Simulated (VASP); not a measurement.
The system is Ni.

```
Ni
1.0
     0.00000    1.73306    1.73306
     1.73306    0.00000    1.73306
     1.73306    1.73306    0.00000
Ni
1
Cartesian
  0.0000 0.0000 0.0000
```

Base run:

- Program: VASP 6.6.1
- Functional: r2SCAN
- Potentials or basis: VASP PAW PBE potentials, release 64 (Ni)
- Cutoff: 520 eV
- k mesh: 15 × 15 × 15
- Occupations: methfessel-paxton, width 0.2 eV
- Spin: no spin polarisation

Its results: band gap on the k mesh zero (bands 5 and 6 overlap by 1.12 eV); pressure 0.0 GPa.

Task: After a change of settings the same cell gave: band gap on the k mesh zero (bands 5 and 6 overlap by 1.09 eV); pressure 2.3 GPa. Which change was it?
A. occupations from methfessel-paxton, width 0.2 eV to gaussian, width 0.6 eV
B. occupations from methfessel-paxton, width 0.2 eV to methfessel-paxton, width 0.3 eV; further incar settings from ALGO = Normal; EDIFF = 1e-06; NBANDS = 11 to ALGO = Normal; EDIFF = 1e-07; NBANDS = 11
C. occupations from methfessel-paxton, width 0.2 eV to methfessel-paxton, width 0.1 eV

Result: A.

Caveats: the PAW data sets were made with another functional, which shifts forces and pressure a little; the run has no spin polarisation; so wide a smearing shifts energies and pressures (at least some runs).

Time and hardware: 12 timed runs behind this (r2SCAN single point) needed 24 to 36 s of wall time each (median 31 s), on one MPI rank of Intel Xeon 6975P-C (Granite Rapids). Launch command: `mpirun -np 1 vasp_std > vasp.out`. The hosts were shared, so the times are rough.
